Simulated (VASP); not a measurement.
# Sn: single point with PBE

The system is Sn.

```
CELL_PARAMETERS angstrom
0.00000 3.32791 3.32791
3.32791 0.00000 3.32791
3.32791 3.32791 0.00000
ATOMIC_POSITIONS crystal
Sn 0.00000 0.00000 0.00000
Sn 0.25000 0.25000 0.25000
```

This isn't the form of Sn at room conditions, which is tetragonal (white tin).

* Program: VASP 6.6.1
* Task: single point
* Functional: PBE
* Potentials or basis: VASP PAW PBE potentials, release 64 (Sn_d)
* Cutoff: 500 eV
* k mesh: 10 × 10 × 10
* Occupations: gaussian, width 0.1 eV
* Spin: no spin polarisation

| Quantity | Value |
| --- | --- |
| Pressure | 0.0 GPa |
| Band gap on the k mesh | zero (bands 14 and 15 overlap by 0.23 eV) |

Levels at points of the mesh, in eV from the Fermi level:
```csv
k point,band 11,band 12,band 13,band 14,band 15,band 16,band 17,band 18
"(0.00, 0.00, 0.00)",-10.07,-1.10,0.14,0.14,0.14,2.20,2.20,2.20
"(0.50, 0.00, 0.00)",-8.59,-5.98,-0.96,-0.96,-0.09,3.25,3.25,5.74
"(0.50, 0.50, 0.00)",-7.22,-7.22,-2.17,-2.17,0.95,0.95,7.30,7.30
```

Run time: 100 s on 1 thread of Intel(R) Xeon(R) Processor (Emerald Rapids), on a shared host, peak memory 0.22 GiB.

Caveat: spin-orbit coupling is left out, which moves the levels of the heavy elements.
